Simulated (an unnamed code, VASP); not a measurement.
**W in VASP and in the unnamed code**

```xyz
6
Lattice="2.8270 0.0000 0.0000 0.0000 2.8270 0.0000 0.0000 0.0000 24.9950" Properties=species:S:1:pos:R:3 pbc="T T T"
W     1.4135    1.4135    7.5565
W     0.0000    0.0000    9.5424
W     1.4135    1.4135   11.5187
W     0.0000    0.0000   13.4763
W     1.4135    1.4135   15.4526
W     0.0000    0.0000   17.4384
```

Alike in both runs: functional PBEsol; k mesh 12 × 12 × 1; occupations gaussian, width 0.1 eV; no spin polarisation.

The unnamed code relaxed the structure, and its values are those at the end. VASP's run is a single point on that final structure, the one shown.

```csv
,VASP,unnamed code
version,VASP 6.6.1,unnamed code
potentials or method,"VASP PAW PBE potentials, release 64 (W_sv)","scalar-relativistic, plane waves, PAW"
plane-wave cutoff (eV),520,420
valence electrons in the cell,84,84
```

```csv
,VASP,unnamed code,unnamed code less VASP
gap on the k mesh at the Fermi level (eV),none,none,-
rms of the force components (eV/Å),0.014,0.002,-0.0124
"work function, face that differs most (eV)",4.71,4.71,-0.002
```

VASP's potentials were made for PBE, not for PBEsol. A gap of «none» marks a metal or a gap that the smearing closes. With one functional, cell and mesh, what is left measures potentials, basis and numerics.

Spin-orbit coupling is off throughout.
